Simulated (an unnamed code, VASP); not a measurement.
## NaI in VASP and in the unnamed code

INCAR

```
ALGO = Normal ; EDIFF = 1E-6
ENCUT = 500 ; GGA = PE
GGA_COMPAT = F ; ISIF = 2
ISMEAR = 0 ; LASPH = T
LCHARG = F ; LREAL = F
LWAVE = F ; NBANDS = 14
NELM = 120 ; PREC = Accurate
SIGMA = 0.05
```

File KPOINTS:

```
k-points
0
Gamma
  6 6 6
```

File POSCAR:

```
NaI
1.0
    0.0000000000      3.2364000000      3.2364000000
    2.9936700000      0.0000000000      3.2364000000
    2.9936700000      3.2364000000      0.0000000000
Na I
1 1
Direct
    0.0000000000      0.0000000000      0.0000000000
    0.5000000000      0.5000000000      0.5000000000
```

Input for the unnamed code:

```yaml
crystal:
  lattice:
    - [0.0, 3.2364, 3.2364]
    - [2.99367, 0.0, 3.2364]
    - [2.99367, 3.2364, 0.0]
  atoms:
    - { symbol: Na, position: [0.0, 0.0, 0.0] }
    - { symbol: I, position: [0.5, 0.5, 0.5] }
basis:
  ecutwfc: 420
kpoints:
  mp_grid: { grid: [6, 6, 6] }
hamiltonian:
  xc: pbe
scf:
  occupations: { method: gaussian, width: 0.05 }
output:
  forces: true
  stress: true
  eigenvalues: true
```

Change from the starting cell: strain -0.0750 x Voigt [1, 0, 0, 0, 0, 0], atoms carried along.

Alike in both runs: task single point; functional PBE; k mesh 6 × 6 × 6; occupations gaussian, width 0.05 eV; no spin polarisation.

|  | VASP | unnamed code |
| --- | --- | --- |
| version | VASP 6.6.1 | unnamed code |
| potentials or method | VASP PAW PBE potentials, release 64 (Na_pv, I) | scalar-relativistic, plane waves, PAW |
| plane-wave cutoff (eV) | 500 | 420 |
| valence electrons in the cell | 14 | 26 |

The unnamed code gave:

```
gap on the k mesh at the Fermi level (eV)                     : 3.84
least direct gap on the mesh (eV)                             : 3.84
pressure (GPa)                                                : 2.3
traceless stress, the component that is largest in VASP (GPa) : 2.29
```

Q: What did VASP give for the same quantities?

A: gap on the k mesh at the Fermi level (eV): 3.84; least direct gap on the mesh (eV): 3.84; pressure (GPa): 2.4; traceless stress, the component that is largest in VASP (GPa): 2.31.

The functional is the same, so the differences come from potentials, cutoffs and numerics. VASP's potentials hold 14 valence electrons a cell and the unnamed code's 26, so a difference there can come from the potentials and not from the codes.

Neither program's run includes spin-orbit coupling.

Time and hardware:

|  | VASP | unnamed code |
| --- | --- | --- |
| wall time | not given | 2.1 s |
| run on | 1 core | 1 thread |
| processor | Intel Xeon 8259CL | Arm Neoverse V2 |
| launch command | `mpirun -np 1 vasp_std > vasp.out` | `dft run input.yaml --threads 1 --pin off --max-ram 2560MiB --backend cpu --events-out ev --progress --plain --runs-dir out` |

Each run was timed once on a shared host, so it is rough. A time includes anything else that the run computed. The unnamed code was a development build. These times show the scale of the cost.
